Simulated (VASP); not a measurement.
A run of VASP 6.6.1:

File INCAR:

```
  PREC = Accurate
  ENCUT = 400
  EDIFF = 1E-6
  ISMEAR = 0
  SIGMA = 0.02
  LREAL = False
  LASPH = True
  NELM = 120
  ALGO = Normal
  ISIF = 2
  LWAVE = False
  LCHARG = False
  GGA = PE
  IVDW = 12
  NBANDS = 48
  GGA_COMPAT = False
```

The input KPOINTS:

```
regular mesh
0
Gamma
  2 2 2
```

Contents of POSCAR:

```
Si
1.0
    0.0000000000      5.4300000000      5.4300000000
    5.4300000000      0.0000000000      5.4300000000
    5.4300000000      5.4300000000      0.0000000000
Si
17
Direct
   -0.0128032228     -0.0082325046      0.0167435543
    0.1042838858      0.1067463168      0.1582864641
    0.0176202578      0.0203318600      0.5171219153
    0.1409047882      0.1434217311      0.6477559853
   -0.0094470534      0.5026431860      0.0010803867
    0.1185659300      0.6208066298      0.1264550645
   -0.0060037753      0.5131336096      0.4975052486
    0.1162397790      0.6590709024      0.6053813996
    0.4991079190     -0.0055405157     -0.0010454880
    0.6161969613      0.1230407919      0.1249363720
    0.5107241252     -0.0029570902      0.4961819521
    0.6569498158      0.1178398711      0.6056767035
    0.4900219153      0.4944267035     -0.0047677716
    0.6151458564      0.6187690608      0.1189261510
    0.5013970534      0.5022300184      0.4917510129
    0.6212075506      0.6240900552      0.6230327808
    0.2753469613      0.2805364641      0.7874160221
```

Potentials or basis: VASP PAW PBE potentials, release 64 (Si).

Command:

```bash
$ cat potpaw_PBE.64/Si/POTCAR > POTCAR
$ mpirun -np 1 vasp_std > vasp.out
```

Hardware: 1 thread of Intel Xeon 8481C, on a shared host.

Problem. How long does it take, and how much memory?

Solution. Run time: 100 s on 1 thread of Intel Xeon 8481C, on a shared host, peak memory 0.35 GiB. Counts: scf iterations 14, k points 8.
